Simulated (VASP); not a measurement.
Wanted: the native input for a VASP 6.6.1 run.

| Property | Result |
| --- | --- |
| Task | single point |
| Functional | PBEsol |
| Potentials or basis | VASP PAW PBE potentials, release 64 (Si) |
| Cutoff | 400 eV |
| k mesh | 2 × 2 × 2 |
| Occupations | gaussian, width 0.05 eV |
| Spin | no spin polarisation |
| Dipole correction | no |
| Further INCAR settings | ALGO = Normal; EDIFF = 1e-06; NBANDS = 48 |

The structure of Si (a cell with a defect) lies in POSCAR:

```
Si
1.0
    0.0000000000      5.4300000000      5.4300000000
    5.4300000000      0.0000000000      5.4300000000
    5.4300000000      5.4300000000      0.0000000000
Si
17
Direct
   -0.0063511050     -0.0033997238     -0.0028741252
    0.0615721915      0.1466469613      0.1471823204
   -0.0071018416     -0.0031847145      0.5152941068
    0.1380045120      0.1124879374      0.6257954880
   -0.0070777164      0.5147554328     -0.0026558011
    0.1380286372      0.6252704420      0.1130034070
    0.0539353591      0.4823535912      0.4828721915
    0.1374757827      0.6254923573      0.6260207182
    0.4416672192      0.0200084715      0.0205511971
    0.6215111418      0.1132831492      0.1138008287
    0.5095578269     -0.0230353591      0.5077613260
    0.6207513812      0.1135860037      0.6539519337
    0.5095819521      0.5072427256     -0.0225143646
    0.6207746777      0.6534140884      0.1141260589
    0.5090045120      0.5075446593      0.5080838858
    0.6772058011      0.6079151934      0.6084301105
    0.5797876611      0.3071495396      0.3076804788
```

These files were run (other wordings do the same):

INCAR

```
PREC = Accurate
ENCUT = 400
EDIFF = 1E-6
ISMEAR = 0
SIGMA = 0.05
LREAL = F
LASPH = T
NELM = 120
ALGO = Normal
ISIF = 2
LWAVE = F
LCHARG = T
GGA = PS
LELF = T
LVHAR = T
NBANDS = 48
GGA_COMPAT = F
```

KPOINTS

```
Automatic mesh
0
Gamma
  2 2 2
```

Potentials or basis: VASP PAW PBE potentials, release 64 (Si).

Command:

```bash
$ cat potpaw_PBE.64/Si/POTCAR > POTCAR
$ mpirun -np 1 vasp_std > vasp.out
```

Results of the run:

```json
{
 "Pressure": "2.8 GPa",
 "Largest force": "0.038 eV/Å",
 "Band gap on the k mesh": "0.05 eV"
}
```

Caveat: the k points lie up to 0.50 Å⁻¹ apart; the PAW data sets were made with another functional, which shifts forces and pressure a little.

Wall time 73 s on 1 thread of Intel Xeon 8481C, on a shared host, peak memory 0.34 GiB.
